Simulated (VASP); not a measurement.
# V2GeO2 (P-3m1) in VASP: notebook, part 2 of 2

VASP 6.6.1. The steps go on from the part before.

## 3. Single point, PBE

This run uses another cell than the first one, of 13.86 Å³/atom.

INCAR

```
SYSTEM = V2GeO2
  PREC = Accurate
  ENCUT = 520
  EDIFF = 1E-6
  ISMEAR = 0
  SIGMA = 0.1
  LREAL = .FALSE.
  LASPH = .TRUE.
  NELM = 100
  ALGO = Fast
  ISIF = 2
  LWAVE = .FALSE.
  LCHARG = .FALSE.
  GGA = PE
  NBANDS = 34
```

KPOINTS

```
Automatic mesh
0
G
  12 12 4
  0 0 0
```

POSCAR

```
V2GeO2
1.0
    2.9282769718      0.0000000000      0.0000000000
   -1.4641384859      2.5359622469      0.0000000000
    0.0000000000      0.0000000000      9.3349896428
V Ge O
2 1 2
Direct
    0.3333333333      0.6666666667      0.2277622703
    0.6666666667      0.3333333333      0.7722377297
    0.0000000000      0.0000000000      0.0000000000
    0.6666666667      0.3333333333      0.3201131652
    0.3333333333      0.6666666667      0.6798868348
```

Potentials or basis: VASP PAW PBE potentials, release 64 (V_sv, Ge_d, O).

Command:

```
$ cat potpaw_PBE.64/V_sv/POTCAR potpaw_PBE.64/Ge_d/POTCAR potpaw_PBE.64/O/POTCAR > POTCAR
$ mpirun -np 1 vasp_std > vasp.out
```

OUTCAR:

```text
SYSTEM = V2GeO2
   PREC = Accurate
   ENCUT = 520
   EDIFF = 1E-6
   ISMEAR = 0
   LREAL = .FALSE.
   LASPH = .TRUE.
   NELM = 100
   ISIF = 2
   GGA = PE

 ion  position               nearest neighbor table
   1  0.333  0.667  0.228-   4 1.90   4 1.90   4 1.90   3 2.72   3 2.72   3 2.72
   2  0.667  0.333  0.772-   5 1.90   5 1.90   5 1.90   3 2.72   3 2.72   3 2.72
   3  0.000  0.000  0.000-   1 2.72   2 2.72   2 2.72   1 2.72   2 2.72   1 2.72
   4  0.667  0.333  0.320-   1 1.90   1 1.90   1 1.90
   5  0.333  0.667  0.680-   2 1.90   2 1.90   2 1.90

  LATTYP: Found a hexagonal cell.
 ALAT       =     2.9282769718
 C/A-ratio  =     3.1878779681

  Lattice vectors:

 A1 = (   2.9282769718,   0.0000000000,   0.0000000000)
 A2 = (  -1.4641384859,   2.5359622469,   0.0000000000)
 A3 = (   0.0000000000,   0.0000000000,   9.3349896428)

Analysis of symmetry for initial positions (statically):
=====================================================================
 Subroutine PRICEL returns:
[... 173 lines left out ...]
  ext. energy  EPLUGINS =         0.00000000
  ---------------------------------------------------
  free energy    TOTEN  =       -39.34313441 eV

  energy without entropy =      -39.30901885  energy(sigma->0) =      -39.32607663

 E-fermi :   6.3007     XC(G=0): -10.8599

 val. band max:        6.2996650523   @ k =  -0.0833   0.3333   0.2500
 cond. band min:       6.3079961103   @ k =   0.2500   0.0833   0.5000
 fundamental gap:      0.0083310580
 Fermi energy:         6.3006751941

 k-point     1 :       0.0000    0.0000    0.0000
  band No.  band energies     occupation
      1     -58.7021      2.00000
      2     -58.7020      2.00000
      3     -32.4777      2.00000
      4     -32.4748      2.00000
      5     -32.4623      2.00000
      6     -32.4623      2.00000
[... 877 lines left out ...]
     33       9.1802      0.00000
     34      10.7152      0.00000

 [... further k-points ...]
[... 5 lines left out ...]
  --------------------------------------------------------------------------------------
  -------------------------------------------------------------------------------------
  Total        0.3653415      0.3653415      0.1422978      0.0000000      0.0000000      0.0000000
  in kB        8.4438562      8.4438562      3.2888190      0.0000000      0.0000000      0.0000000
  external PRESSURE =       6.7255105 kB  Pullay stress =       0.0000000 kB

 VOLUME and BASIS-vectors are now :
 -----------------------------------------------------------------------------
  energy-cutoff  :      520.00
  volume of cell :       69.32
      direct lattice vectors                 reciprocal lattice vectors
     2.928276972  0.000000000  0.000000000     0.341497751  0.197163818  0.000000000
    -1.464138486  2.535962247  0.000000000     0.000000000  0.394327637  0.000000000
     0.000000000  0.000000000  9.334989643     0.000000000  0.000000000  0.107123847

 POSITION                                       TOTAL-FORCE (eV/Angst)
 -----------------------------------------------------------------------------------
     -0.00000      1.69064      2.12616        -0.000000      0.000000     -0.067462
      1.46414      0.84532      7.20883         0.000000     -0.000000      0.067462
      0.00000      0.00000      0.00000         0.000000      0.000000      0.000000
      1.46414      0.84532      2.98825         0.000000      0.000000      0.078652
     -0.00000      1.69064      6.34674        -0.000000     -0.000000     -0.078652
 -----------------------------------------------------------------------------------
    total drift:                                0.000000      0.000000     -0.000000

  FREE ENERGIE OF THE ION-ELECTRON SYSTEM (eV)
  ---------------------------------------------------
  free  energy   TOTEN  =       -39.3431344083 eV

  energy  without entropy=      -39.3090188501  energy(sigma->0) =      -39.32607663
```

OSZICAR:

```text
N       E                     dE             d eps       ncg     rms          rms(c)
DAV:   1     0.686171857103E+03    0.68617E+03   -0.29223E+04  5806   0.301E+03
DAV:   2     0.449909328874E+02   -0.64118E+03   -0.61786E+03  4788   0.750E+02
DAV:   3    -0.434813212045E+02   -0.88472E+02   -0.85991E+02  5302   0.201E+02
[... 14 lines left out ...]
RMM:  18    -0.393431265134E+02   -0.90469E-05   -0.95926E-05  4926   0.147E-02    0.234E-03
RMM:  19    -0.393431305791E+02   -0.40657E-05   -0.44051E-05  4447   0.108E-02    0.228E-03
RMM:  20    -0.393431327789E+02   -0.21998E-05   -0.24742E-05  4232   0.740E-03    0.175E-03
RMM:  21    -0.393431338706E+02   -0.10917E-05   -0.12154E-05  4074   0.650E-03    0.147E-03
RMM:  22    -0.393431344083E+02   -0.53772E-06   -0.62914E-06  3486   0.470E-03
   1 F= -.39343134E+02 E0= -.39326077E+02  d E =-.341156E-01
```

stdout:

```text
POSCAR found type information on POSCAR V GeO
 POSCAR found :  3 types and       5 ions
 scaLAPACK will be used
 LDA part: xc-table for (Slater+PW92), standard interpolation
 POSCAR, INCAR and KPOINTS ok, starting setup
 FFT: planning ... GRIDC
 FFT: planning ... GRID_SOFT
 FFT: planning ... GRID
 WAVECAR not read
 entering main loop
WARNING in EDDRMM: call to ZHEGV failed, returncode =   8  4     27
```

Run time: 9.3 min. Hardware: 1 thread of Oxide Virtual Turin-like, shared host; peak memory 0.27 GiB.

Results:

- Free energy: -39.3431 eV
- Pressure: 0.7 GPa
- Largest force: 0.079 eV/Å
- Band gap on the k mesh: zero (bands 26 and 27 overlap by 0.48 eV)

Forces in eV/Å, atoms in the order of the input:
```
V    0.000  0.000 -0.067
V    0.000  0.000  0.067
Ge   0.000  0.000  0.000
O    0.000  0.000  0.079
O    0.000  0.000 -0.079
```

Stress tensor (GPa, compression positive):
```
0.84 0.00 0.00
0.00 0.84 0.00
0.00 0.00 0.33
```

Levels at points of the mesh, in eV from the Fermi level:
```csv
k point,band 24,band 25,band 26,band 27,band 28,band 29
"(0.00, 0.00, 0.00)",0.19,0.19,0.22,0.22,1.12,1.35
"(0.50, 0.00, 0.00)",-2.78,-0.33,0.20,0.23,0.76,1.03
"(0.00, 0.00, 0.50)",0.19,0.19,0.21,0.21,1.15,1.36
"(0.50, 0.00, 0.50)",-2.78,-0.30,0.10,0.28,0.76,1.03
```

Caveat: the run has no spin polarisation. With open d or f shells a metallic result of PBE can be an artefact of self-interaction; +U or a hybrid may open a gap.

The gap in the log of VASP goes by the Fermi energy; the results here count the filled bands.